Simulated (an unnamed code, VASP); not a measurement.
**WS2 in VASP and in the unnamed code**

```
CELL_PARAMETERS angstrom
3.13074 0.00000 0.00000
-1.56537 2.71130 0.00000
0.00000 0.00000 25.13128
ATOMIC_POSITIONS crystal
S 0.66667 0.33333 0.55078
S 0.66667 0.33333 0.67930
W 0.33333 0.66667 0.61745
```

Alike in both runs: task single point; functional PBEsol; dispersion D4; k mesh 12 × 12 × 1; occupations gaussian, width 0.04 eV; no spin polarisation.

|  | VASP | unnamed code |
| --- | --- | --- |
| version | VASP 6.6.1 | unnamed code |
| potentials or method | VASP PAW PBE potentials, release 64 (S, W_sv) | scalar-relativistic, plane waves, PAW |
| plane-wave cutoff (eV) | 400 | 420 |
| valence electrons in the cell | 26 | 26 |

```tsv
	VASP	unnamed code	unnamed code less VASP
gap on the k mesh at the Fermi level (eV)	1.80	1.80	-0.001
least direct gap on the mesh (eV)	2.12	2.12	-0.003
rms of the force components (eV/Å)	0.844	0.846	+0.0026
```

VASP's potentials were made for PBE, not for PBEsol, and the unnamed code warns of the same on its side.

Spin-orbit coupling is off throughout.

Cost of the runs:

|  | VASP | unnamed code |
| --- | --- | --- |
| wall time | not given | 1.1 s |
| run on | 1 core | 4 threads |
| processor | Intel Xeon 8259CL | AMD EPYC 9R45 (Zen 5) |
| launch command | `mpirun -np 1 vasp_std > vasp.out` | `dft run input.yaml --threads 4 --pin off --max-ram 10240MiB --backend cpu --events-out ev --progress --plain --runs-dir out` |

Each run was timed once on a shared host, so it is rough. A time includes anything else that the run computed. The unnamed code was a development build. These times show the scale of the cost.
